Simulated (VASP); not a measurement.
Input of a VASP 6.6.1 run:

The input INCAR:

```
PREC = Accurate
ENCUT = 500
EDIFF = 1E-7
ISMEAR = 0
SIGMA = 0.1
LREAL = False
LASPH = True
NELM = 120
ALGO = Normal
ISIF = 3
LWAVE = False
LCHARG = False
GGA = PE
IBRION = 2
NSW = 100
EDIFFG = -0.002
GGA_COMPAT = False
NELMIN = 4
```

KPOINTS

```
regular mesh
0
Gamma
  12 12 12
```

POSCAR

```
InAs
1.0
    0.0000000000      3.0535616600      3.0535616600
    3.0535616600      0.0000000000      3.0535616600
    3.0535616600      3.0535616600      0.0000000000
In As
1 1
Direct
    0.2500000000      0.2500000000      0.2500000000
    0.0000000000      0.0000000000      0.0000000000
```

Potentials or basis: VASP PAW PBE potentials, release 64 (In_d, As).

The run is started by

```sh
$ cat potpaw_PBE.64/In_d/POTCAR potpaw_PBE.64/As/POTCAR > POTCAR
$ mpirun -np 1 vasp_std > vasp.out
```

(1) Predict the space group after relaxing (to 0.1 Å).

(2) Estimate the band gap on the k mesh.

(3) What does it give for the relaxed volume?

Results:

(1) F-43m (No. 216).

(2) zero (filled and empty bands touch).

(3) 29.63 Å³/atom.

Caveat: semilocal functionals underestimate gaps, and a narrow one can read as zero; spin-orbit coupling is left out, which moves the levels of the heavy elements.

Time and hardware: the PBE cell relaxation behind this (2 atoms in its input) needed 1.8 min on one MPI rank of Intel Xeon 8481C. The host was shared with other jobs.
